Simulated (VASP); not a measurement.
Set up this calculation in VASP 6.6.1, as the native input.

```yaml
Task: single point
Functional: LDA
Potentials_or_basis: VASP PAW LDA potentials, release 64 (Ba_sv, Sr_sv)
Cutoff: 500 eV
k_mesh: 4 × 4 × 4
Occupations: methfessel-paxton, width 0.1 eV
Spin: no spin polarisation
Dipole_correction: no
Further_INCAR_settings: ALGO = Normal; EDIFF = 1e-06; NBANDS = 28
```

The structure of BaSr3 lies in POSCAR:

```
BaSr3
1.0
    7.2908011727      0.0000000000      0.0000000000
    0.0000000000      7.2908011727      0.0000000000
    0.0000000000      0.0000000000      7.2908011727
Ba Sr
1 3
Direct
    0.0000000000      0.0000000000      0.0000000000
    0.5000000000      0.0000000000      0.0000000000
    0.0000000000      0.0000000000      0.5000000000
    0.0000000000      0.5000000000      0.0000000000
```

These files were run (other wordings do the same):

INCAR

```
SYSTEM = BaSr3
PREC     = Accurate       ! precision mode
ENCUT    = 500            ! plane-wave cutoff, eV
EDIFF    = 1E-6           ! SCF threshold, eV
ISMEAR   = 1              ! smearing method
SIGMA    = 0.1            ! smearing width, eV
LREAL    = .FALSE.        ! projectors in reciprocal space
LASPH    = .TRUE.         ! aspherical terms in the spheres
NELM     = 120            ! most SCF steps
ALGO     = Normal         ! electronic algorithm
ISIF     = 2              ! what is computed and relaxed
LWAVE    = .FALSE.        ! write WAVECAR
LCHARG   = .FALSE.        ! write CHGCAR
GGA      = CA             ! functional
NBANDS   = 28             ! bands
GGA_COMPAT= .FALSE.
```

KPOINTS

```
Automatic mesh
0
G
  4 4 4
  0 0 0
```

Potentials or basis: VASP PAW LDA potentials, release 64 (Ba_sv, Sr_sv).

Run with:

```console
$ cat potpaw_LDA.64/Ba_sv/POTCAR potpaw_LDA.64/Sr_sv/POTCAR > POTCAR
$ mpirun -np 1 vasp_std > vasp.out
```

It gave:

The pressure is 0.0 GPa and the band gap on the k mesh is zero (bands 20 and 21 overlap by 0.19 eV).

Caveat: spin-orbit coupling is left out, which moves the levels of the heavy elements.

It took 2.1 min on 1 thread of Intel Xeon 8481C (shared host), peak memory 0.36 GiB.
